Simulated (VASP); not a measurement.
Wanted: the native input for a VASP 6.6.1 run.

```yaml
Task: single point
Functional: PBE
Potentials_or_basis: VASP PAW PBE potentials, release 64 (Eu)
Cutoff: 520 eV
k_mesh: 11 × 11 × 11
Occupations: fermi-dirac, width 0.05 eV
Spin: collinear spin, ferromagnetic start
Starting_moments: "[7.0] μB"
Dipole_correction: no
Further_INCAR_settings: ALGO = Normal; EDIFF = 1e-07; NBANDS = 18
```

The structure of Eu lies in POSCAR:

```
Eu
1.0
    3.4929783778      0.0000000000      0.0000000000
    0.0000000000      3.4929783778      0.0000000000
    0.0000000000      0.0000000000      3.4929783778
Eu
1
Direct
    0.0000000000      0.0000000000      0.0000000000
```

This isn't the form of Eu at room conditions, which is bcc.

One way to write it, as run:

INCAR

```
SYSTEM = Eu
PREC = Accurate
ENCUT = 520
EDIFF = 1E-7
ISMEAR = -1
SIGMA = 0.05
LREAL = .False.
LASPH = .True.
NELM = 150
ALGO = Normal
ISIF = 2
LWAVE = .False.
LCHARG = .False.
ISPIN = 2
MAGMOM = 7
LORBIT = 11
LMAXMIX = 6
GGA = PE
NBANDS = 18
```

KPOINTS

```
regular mesh
0
Gamma
  11 11 11
  0 0 0
```

Potentials or basis: VASP PAW PBE potentials, release 64 (Eu).

Launch:

```bash
$ cat potpaw_PBE.64/Eu/POTCAR > POTCAR
$ mpirun -np 1 vasp_std > vasp.out
```

Results of the run:

* Pressure: -0.2 GPa
* Net moment: 7.19 μB per cell
* Site moments: Eu +6.69 μB
* Valence electrons inside the program's atomic spheres: Eu 14.78

It took 54 s on 1 thread of Intel(R) Xeon(R) 6975P-C (Granite Rapids) (shared host), peak memory 0.22 GiB.
